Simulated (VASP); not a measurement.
# ZrB2 in VASP: a series of runs, part 3 of 3

VASP 6.6.1. Earlier steps stand in the parts before.

### 6 Relaxation of shape and atoms at fixed volume, PBE (volume scaled by 0.960)

INCAR reads:

```
SYSTEM = ZrB2
PREC = Accurate
ENCUT = 600
EDIFF = 1E-6
ISMEAR = 0
SIGMA = 0.05
LREAL = .FALSE.
LASPH = .TRUE.
NELM = 100
ALGO = Normal
ISIF = 4
LWAVE = .FALSE.
LCHARG = .FALSE.
GGA = PE
IBRION = 2
NSW = 60
EDIFFG = -0.01
```

KPOINTS reads:

```
Automatic mesh
0
G
  12 12 10
  0 0 0
```

POSCAR reads:

```
ZrB2
1.0
    3.1296644751      0.0000000000      0.0000000000
   -1.5648322375      2.7103689407      0.0000000000
    0.0000000000      0.0000000000      3.4914228478
Zr B
1 2
Direct
    0.0000000000      0.0000000000      0.0000000000
    0.3333333333      0.6666666667      0.5000000000
    0.6666666667      0.3333333333      0.5000000000
```

Potentials or basis: VASP PAW PBE potentials, release 64 (Zr_sv, B).

On the command line:

```bash
$ cat potpaw_PBE.64/Zr_sv/POTCAR potpaw_PBE.64/B/POTCAR > POTCAR
$ mpirun -np 1 vasp_std > vasp.out
```

OUTCAR:

```text
SYSTEM = ZrB2
   PREC = Accurate
   ENCUT = 600
   EDIFF = 1E-6
   ISMEAR = 0
   LREAL = .FALSE.
   LASPH = .TRUE.
   NELM = 100
   ISIF = 4
   GGA = PE
   IBRION = 2
   NSW = 60
   EDIFFG = -0.01

 ion  position               nearest neighbor table
   1  0.000  0.000  0.000-   2 2.51   3 2.51   2 2.51   3 2.51   2 2.51   2 2.51   3 2.51   3 2.51
                             3 2.51   3 2.51   2 2.51   2 2.51
   2  0.333  0.667  0.500-   3 1.81   3 1.81   3 1.81   1 2.51   1 2.51   1 2.51   1 2.51   1 2.51
                             1 2.51
   3  0.667  0.333  0.500-   2 1.81   2 1.81   2 1.81   1 2.51   1 2.51   1 2.51   1 2.51   1 2.51
                             1 2.51

  LATTYP: Found a hexagonal cell.
 ALAT       =     3.1296644751
 C/A-ratio  =     1.1155901457

  Lattice vectors:

 A1 = (   3.1296644751,   0.0000000000,   0.0000000000)
 A2 = (  -1.5648322375,   2.7103689407,   0.0000000000)
 A3 = (   0.0000000000,   0.0000000000,   3.4914228478)

Analysis of symmetry for initial positions (statically):
=====================================================================
 Subroutine PRICEL returns:
 Original cell was already a primitive cell.

 Routine SETGRP: Setting up the symmetry group for a
 hexagonal supercell.

 Subroutine GETGRP returns: Found 24 space group operations
 (whereof 24 operations were pure point group operations)
 out of a pool of 24 trial point group operations.

The static configuration has the point symmetry D_6h.

Analysis of symmetry for dynamics (positions and initial velocities):
=====================================================================
 Subroutine PRICEL returns:
 Original cell was already a primitive cell.

 Routine SETGRP: Setting up the symmetry group for a
 hexagonal supercell.

 Subroutine GETGRP returns: Found 24 space group operations
[... 186 lines left out ...]
  free  energy   TOTEN  =       -24.9405253893 eV

  energy  without entropy=      -24.9399247171  energy(sigma->0) =      -24.94022505

--------------------------------------- Ionic step        2  -------------------------------------------

 number of electron      18.0000000 magnetization

 Free energy of the ion-electron system (eV)
  ---------------------------------------------------
  ext. energy  EPLUGINS =         0.00000000
  ---------------------------------------------------
  free energy    TOTEN  =       -24.94052993 eV

  energy without entropy =      -24.93993485  energy(sigma->0) =      -24.94023239

 E-fermi :  11.0517     XC(G=0): -12.6200

 val. band max:       11.0438192222   @ k =   0.0833   0.0833   0.3000
 cond. band min:      11.0871194635   @ k =   0.0833   0.0833   0.3000
 fundamental gap:      0.0433002413
 Fermi energy:        11.0517242032

 k-point     1 :       0.0000    0.0000    0.0000
  band No.  band energies     occupation
      1     -37.5663      2.00000
      2     -15.7753      2.00000
      3     -15.1641      2.00000
      4     -15.1641      2.00000
      5      -1.9575      2.00000
      6       8.2417      2.00000
      7       8.2417      2.00000
      8       8.2760      2.00000
      9       8.6160      2.00000
     10      14.5187      0.00000
     11      14.5187      0.00000
     12      15.3106      0.00000
     13      15.3106      0.00000
[... 354 lines left out ...]
  band No.  band energies     occupation
      1     -37.4622      2.00000
      2     -15.9701      2.00000
      3     -15.6606      2.00000
      4     -15.3422      2.00000
      5       0.1393      2.00000
      6       4.4036      2.00000
      7       7.3229      2.00000
      8       7.8606      2.00000
      9       8.6338      2.00000
     10      13.2384      0.00000
     11      13.6745      0.00000
     12      14.7035      0.00000
     13      15.3982      0.00000

 [... further k-points ...]

------------------------ aborting loop because EDIFF is reached ----------------------------------------

  FORCE on cell =-STRESS in cart. coord.  units (eV):
  Direction    XX          YY          ZZ          XY          YZ          ZX
  --------------------------------------------------------------------------------------
  -------------------------------------------------------------------------------------
  Total        1.9715632      1.9715632      1.9739027      0.0000000     -0.0000000      0.0000000
  in kB      106.6578057    106.6578057    106.7843677      0.0000000     -0.0000000      0.0000000
  external PRESSURE =     106.6999930 kB  Pullay stress =       0.0000000 kB

 VOLUME and BASIS-vectors are now :
 -----------------------------------------------------------------------------
  energy-cutoff  :      600.00
  volume of cell :       29.62
      direct lattice vectors                 reciprocal lattice vectors
     3.130419912  0.000000000  0.000000000     0.319445962  0.184432212  0.000000000
    -1.565209956  2.711023169  0.000000000    -0.000000000  0.368864424 -0.000000000
    -0.000000000  0.000000000  3.489737941     0.000000000 -0.000000000  0.286554468

 POSITION                                       TOTAL-FORCE (eV/Angst)
 -----------------------------------------------------------------------------------
      3.13042      0.00000      3.48974         0.000000      0.000000      0.000000
     -0.00000      1.80735      1.74487        -0.000000     -0.000000      0.000000
      1.56521      0.90367      1.74487         0.000000      0.000000      0.000000
 -----------------------------------------------------------------------------------
    total drift:                               -0.000000      0.000000      0.000000

  FREE ENERGIE OF THE ION-ELECTRON SYSTEM (eV)
  ---------------------------------------------------
  free  energy   TOTEN  =       -24.9405299313 eV

  energy  without entropy=      -24.9399348454  energy(sigma->0) =      -24.94023239

 reached required accuracy - stopping structural energy minimisation
```

OSZICAR:

```text
N       E                     dE             d eps       ncg     rms          rms(c)
DAV:   1     0.127486684387E+03    0.12749E+03   -0.10860E+04  2964   0.155E+03
DAV:   2    -0.209977695701E+02   -0.14848E+03   -0.14350E+03  3407   0.361E+02
DAV:   3    -0.275067680332E+02   -0.65090E+01   -0.64362E+01  4748   0.663E+01
DAV:   4    -0.276755529944E+02   -0.16878E+00   -0.16869E+00  3753   0.980E+00
DAV:   5    -0.276807648641E+02   -0.52119E-02   -0.52117E-02  4516   0.134E+00    0.233E+01
DAV:   6    -0.249785327131E+02    0.27022E+01   -0.77580E+00  3532   0.203E+01    0.962E+00
DAV:   7    -0.249418803034E+02    0.36652E-01   -0.94657E-01  4522   0.649E+00    0.331E+00
DAV:   8    -0.249438719502E+02   -0.19916E-02   -0.11004E-01  3612   0.315E+00    0.844E-01
DAV:   9    -0.249405666343E+02    0.33053E-02   -0.18620E-02  3681   0.116E+00    0.144E-01
DAV:  10    -0.249405149040E+02    0.51730E-04   -0.85721E-04  3745   0.278E-01    0.427E-02
DAV:  11    -0.249405253380E+02   -0.10434E-04   -0.29215E-05  3978   0.638E-02    0.153E-02
DAV:  12    -0.249405253893E+02   -0.51332E-07   -0.22632E-06  2852   0.174E-02
   1 F= -.24940525E+02 E0= -.24940225E+02  d E =-.249405E+02
       N       E                     dE             d eps       ncg     rms          rms(c)
DAV:   1    -0.249405513016E+02   -0.25964E-04   -0.17155E-03  3169   0.418E-01    0.293E-02
DAV:   2    -0.249405360793E+02    0.15222E-04   -0.37996E-05  3399   0.537E-02    0.161E-02
DAV:   3    -0.249405299794E+02    0.60999E-05   -0.16015E-05  3449   0.365E-02    0.333E-03
DAV:   4    -0.249405299313E+02    0.48044E-07   -0.33981E-07  1897   0.548E-03
   2 F= -.24940530E+02 E0= -.24940232E+02  d E =-.454196E-05
```

CONTCAR:

```text
ZrB2
   1.00000000000000
     3.1304199124997241    0.0000000000018497    0.0000000000000000
    -1.5652099561982482    2.7110231686744561    0.0000000000000000
    -0.0000000000000000    0.0000000000000000    3.4897379408451275
  Zr              B
     1     2
Direct
     1.0000000000000000    0.0000000000000000    1.0000000000000000
     0.3333333332999970    0.6666666667000030    0.5000000000000000
     0.6666666667000030    0.3333333332999970    0.5000000000000000

  0.00000000E+00  0.00000000E+00  0.00000000E+00
  0.00000000E+00  0.00000000E+00  0.00000000E+00
  0.00000000E+00  0.00000000E+00  0.00000000E+00
```

Run time: 42 s. Hardware: 1 thread of AMD EPYC 9R45 (Zen 5), shared host; peak memory 0.17 GiB.

Results:

```
Free energy               : -24.9405 eV
Energy gained by relaxing : 0.0 meV/atom
Ionic steps               : 2
Pressure after relaxing   : 10.7 GPa
Band gap on the k mesh    : zero (band 9 reaches 11.55 eV, above the bottom of band 10 at 10.39 eV)
```

Final structure:
```yaml
crystal:
  lattice:
    - [3.13042, 0.00000, 0.00000]
    - [-1.56521, 2.71102, 0.00000]
    - [0.00000, 0.00000, 3.48974]
  atoms:
    - { symbol: Zr, position: [0.00000, 0.00000, 0.00000] }
    - { symbol: B, position: [0.33333, 0.66667, 0.50000] }
    - { symbol: B, position: [0.66667, 0.33333, 0.50000] }
```

Levels at points of the mesh, in eV from the Fermi level:
```csv
k point,band 5,band 6,band 7,band 8,band 9,band 10,band 11,band 12,band 13
"(0.00, 0.00, 0.00)",-13.01,-2.81,-2.81,-2.78,-2.44,3.47,3.47,4.26,4.26
"(0.50, 0.00, 0.00)",-9.23,-8.63,-4.14,-3.21,-2.90,2.20,2.31,5.07,5.15
"(0.00, 0.00, 0.50)",-10.83,-7.17,-1.09,-1.09,0.24,0.24,0.70,0.70,1.81
"(0.50, 0.00, 0.50)",-10.21,-7.14,-4.85,-4.36,-2.02,3.83,4.17,5.46,6.47
```

### 7 The runs side by side

```csv
task,level,cell,cutoff (eV),gap on the mesh (eV),pressure (GPa)
single point,PBE,"a = 3.264, b = 3.264, c = 3.677 Å, angles 90.0, 90.0, 120.0°, 3 atoms",520,none,-18.7
single point,r2SCAN,"a = 3.171, b = 3.171, c = 3.543 Å, angles 90.0, 90.0, 120.0°, 3 atoms",520,none,0.1
single point,PBE,"a = 3.171, b = 3.171, c = 3.543 Å, angles 90.9, 88.3, 120.0°, 3 atoms",520,none,0.4
relaxation of shape and atoms at fixed volume,PBE,"relaxed from a = 3.114, b = 3.114, c = 3.470 Å, angles 90.0, 90.0, 120.0°, 3 atoms",600,none,15.2
relaxation of shape and atoms at fixed volume,PBE,"relaxed from a = 3.130, b = 3.130, c = 3.491 Å, angles 90.0, 90.0, 120.0°, 3 atoms",600,none,10.7
```

Alike in all rows: potentials or basis VASP PAW PBE potentials, release 64 (Zr_sv, B); no spin polarisation; k mesh 12 × 12 × 10; smearing gaussian 0.05 eV.

Caveats: the PAW data sets were made with another functional, which shifts forces and pressure a little (some runs); the relaxation stopped at its first step, so nothing moved (some runs).

Absolute energies hang on the potentials; compare differences alone.
